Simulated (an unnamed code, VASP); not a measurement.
**One calculation of Na27SeF26, two programs**

```
Na Se F
1.0
     0.00000    6.96000    6.96000
     6.96000    0.00000    6.96000
     6.96000    6.96000    0.00000
Na Se F
27 1 26
Cartesian
  0.0048 0.0048 0.0048
  2.3200 2.3200 -0.2680
  4.6352 4.6352 0.0048
  2.3200 -0.2680 2.3200
  4.9080 2.3200 2.3200
  6.9621 4.6379 2.3200
  4.6352 0.0048 4.6352
  6.9621 2.3200 4.6379
  9.2800 4.6379 4.6379
  -0.2680 2.3200 2.3200
  2.3200 4.9080 2.3200
  4.6379 6.9621 2.3200
  2.3200 2.3200 4.9080
  4.6352 4.6352 4.6352
  6.9648 6.9648 4.6352
  4.6379 2.3200 6.9621
  6.9648 4.6352 6.9648
  9.2800 6.9621 6.9621
  0.0048 4.6352 4.6352
  2.3200 6.9621 4.6379
  4.6379 9.2800 4.6379
  2.3200 4.6379 6.9621
  4.6352 6.9648 6.9648
  6.9621 9.2800 6.9621
  4.6379 4.6379 9.2800
  6.9621 6.9621 9.2800
  9.2800 9.2800 9.2800
  2.3200 2.3200 2.3200
  4.6838 4.6838 2.3200
  6.9162 6.9162 2.3200
  4.6838 2.3200 4.6838
  6.9660 4.6340 4.6340
  9.2800 6.9162 4.6838
  6.9162 2.3200 6.9162
  9.2800 4.6838 6.9162
  11.5940 6.9660 6.9660
  2.3200 4.6838 4.6838
  4.6340 6.9660 4.6340
  6.9162 9.2800 4.6838
  4.6340 4.6340 6.9660
  6.9660 6.9660 6.9660
  9.2800 9.2800 7.0441
  6.9162 4.6838 9.2800
  9.2800 7.0441 9.2800
  11.5159 9.2800 9.2800
  2.3200 6.9162 6.9162
  4.6838 9.2800 6.9162
  6.9660 11.5940 6.9660
  4.6838 6.9162 9.2800
  7.0441 9.2800 9.2800
  9.2800 11.5159 9.2800
  6.9660 6.9660 11.5940
  9.2800 9.2800 11.5159
  11.5940 11.5940 11.5940
```

Alike in both runs: functional PBE; k mesh 3 × 3 × 3; occupations fermi-dirac, width 0.01 eV; collinear spin.

The unnamed code relaxed the structure, and its values are those at the end. VASP's run is a single point on that final structure, the one shown.

|  | VASP | unnamed code |
| --- | --- | --- |
| version | VASP 6.6.1 | unnamed code |
| potentials or method | VASP PAW PBE potentials, release 64 (Na_pv, Se, F) | plane-wave PAW, scalar-relativistic |
| plane-wave cutoff (eV) | 520 | 420 |
| valence electrons in the cell | 377 | 441 |

The unnamed code gave:

| Item | Value |
| --- | --- |
| pressure (GPa) | 4.4 |
| rms of the force components (eV/Å) | 0.004 |
| net moment per atom (μB) | 0.02 |

Q: What did VASP give for the same quantities?

A: Pressure (GPa): 4.3; rms of the force components (eV/Å): 0.004; net moment per atom (μB): 0.02.

VASP's potentials hold 377 valence electrons a cell and the unnamed code's 441, so a difference there can come from the potentials and not from the codes. The unnamed code's warnings: stress scf threshold loose.

Cost of the runs:

|  | unnamed code | VASP |
| --- | --- | --- |
| wall time | 226 s | not given |
| run on | 4 threads | 1 MPI rank |
| processor | Arm Neoverse V2 | AMD EPYC 7R13 (Zen 3) |
| GPUs | none | 1 NVIDIA H100 GPU |
| launch command | `dft run input.yaml --threads 4 --pin off --max-ram 8192MiB --backend cpu --events-out ev --progress --plain --runs-dir out` | `mpirun -np 1 vasp_std > vasp.out` |

Each time is that of a single run on a host shared with other jobs, which can slow it. The unnamed code's time covers its whole relaxation, of 4 steps. The unnamed code was a development build.
